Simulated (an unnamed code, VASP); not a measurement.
## One calculation of Ga3Se, two programs

Contents of INCAR:

```
SYSTEM = Ga3Se
PREC     = Accurate       ! precision mode
ENCUT    = 520            ! plane-wave cutoff, eV
EDIFF    = 1E-7           ! SCF threshold, eV
ISMEAR   = 0              ! smearing method
SIGMA    = 0.15           ! smearing width, eV
LREAL    = .FALSE.        ! projectors in reciprocal space
LASPH    = .TRUE.         ! aspherical terms in the spheres
NELM     = 80             ! most SCF steps
ALGO     = Normal         ! electronic algorithm
ISIF     = 2              ! what is computed and relaxed
LWAVE    = .FALSE.        ! write WAVECAR
LCHARG   = .FALSE.        ! write CHGCAR
GGA      = PE             ! functional
IVDW     = 12             ! dispersion correction
NBANDS   = 30             ! bands
```

The input KPOINTS:

```
regular mesh
0
G
  12 12 12
  0 0 0
```

File POSCAR:

```
Ga3Se
1.0
    4.2587561610      0.0000000000      0.0000000000
    0.0000000000      4.2587561610      0.0000000000
    0.0000000000      0.0000000000      4.1939020062
Ga Se
3 1
Direct
    0.0000000000      0.5000000000      0.5000000000
    0.5000000000      0.0000000000      0.5000000000
    0.5000000000      0.5000000000      0.0000000000
    0.0000000000      0.0000000000      0.0000000000
```

Input for the unnamed code:

```yaml
crystal:
  lattice:
    - [4.258756161, 0.0, 0.0]
    - [0.0, 4.258756161, 0.0]
    - [0.0, 0.0, 4.1939020062]
  atoms:
    - { symbol: Ga, position: [0.0, 0.5, 0.5] }
    - { symbol: Ga, position: [0.5, 0.0, 0.5] }
    - { symbol: Ga, position: [0.5, 0.5, 0.0] }
    - { symbol: Se, position: [0.0, 0.0, 0.0] }
basis:
  ecutwfc: 420
kpoints:
  mp_grid: { grid: [12, 12, 12] }
hamiltonian:
  xc: pbe
  dispersion: d3bj
scf:
  occupations: { method: gaussian, width: 0.15 }
output:
  forces: true
  stress: true
  eigenvalues: true
```

Change from the starting cell: strain -0.015 along x and y, -0.030 along z, atoms carried along.

Alike in both runs: task single point; functional PBE; dispersion D3(BJ); k mesh 12 × 12 × 12; occupations gaussian, width 0.15 eV; no spin polarisation.

```csv
,VASP,unnamed code
version,VASP 6.6.1,unnamed code
potentials or method,"VASP PAW PBE potentials, release 64 (Ga_d, Se)","scalar-relativistic, plane waves, PAW"
plane-wave cutoff (eV),520,420
valence electrons in the cell,45,55
```

```csv
,VASP,unnamed code,unnamed code less VASP
gap on the k mesh at the Fermi level (eV),none,none,-
pressure (GPa),3.3,3.2,-0.09
```

A gap of «none» marks a metal or a gap that the smearing closes. VASP's potentials hold 45 valence electrons a cell and the unnamed code's 55, so a difference there can come from the potentials and not from the codes.

How long it took:

- unnamed code: 6.2 s of wall time on 2 threads of an Intel Xeon 6975P-C (Granite Rapids), started by `dft run input.yaml --threads 2 --pin off --max-ram 5120MiB --backend cpu --events-out ev --progress --plain --runs-dir out`.

Each run was timed once on a host shared with other jobs, which can slow it. A run may also have computed things that aren't shown. The unnamed code was a development build. These times show the scale of the cost.
